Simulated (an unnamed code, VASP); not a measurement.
# One calculation of SnTe, two programs

```
CELL_PARAMETERS angstrom
0.00000 3.61115 3.61115
3.61115 0.00000 3.61115
3.61115 3.61115 0.00000
ATOMIC_POSITIONS crystal
Te 0.25000 0.25000 0.25000
Sn 0.00000 0.00000 0.00000
```

Alike in both runs: task single point; functional HSE06; k mesh 6 × 6 × 6; occupations fermi-dirac, width 0.05 eV; no spin polarisation.

|  | VASP | unnamed code |
| --- | --- | --- |
| version | VASP 6.6.1 | unnamed code |
| potentials or method | VASP PAW PBE potentials, release 64 (Te, Sn_d), cutoff 520 eV | all-electron PAW datasets made for the crystal |

The unnamed code gave:

| Property | Result |
| --- | --- |
| gap on the k mesh at the Fermi level (eV) | 0.59 |
| least direct gap on the mesh (eV) | 1.16 |
| pressure (GPa) | -0.5 |

What did VASP give for the same quantities?

gap on the k mesh at the Fermi level (eV): 0.58; least direct gap on the mesh (eV): 1.15; pressure (GPa): -0.6.

The unnamed code ran all-electron here, and VASP with PAW potentials.

Spin-orbit coupling is off throughout.

Cost of the runs:

|  | VASP | unnamed code |
| --- | --- | --- |
| wall time | not given | 10 min |
| run on | 2 cores (one MPI rank each) | 1 thread |
| processor | Intel Xeon Platinum 8259CL (Skylake/Cascade Lake) | AMD EPYC 7R43 (Zen 3) |
| launch command | `mpirun -np 2 vasp_std > vasp.out` | `dft run input.yaml --threads 1 --pin off --max-ram 3072MiB --backend cpu --events-out ev --progress --plain --runs-dir out` |

Each run was timed once on a shared host, so it is rough. A run may also have computed things that aren't shown. The unnamed code was a development build.
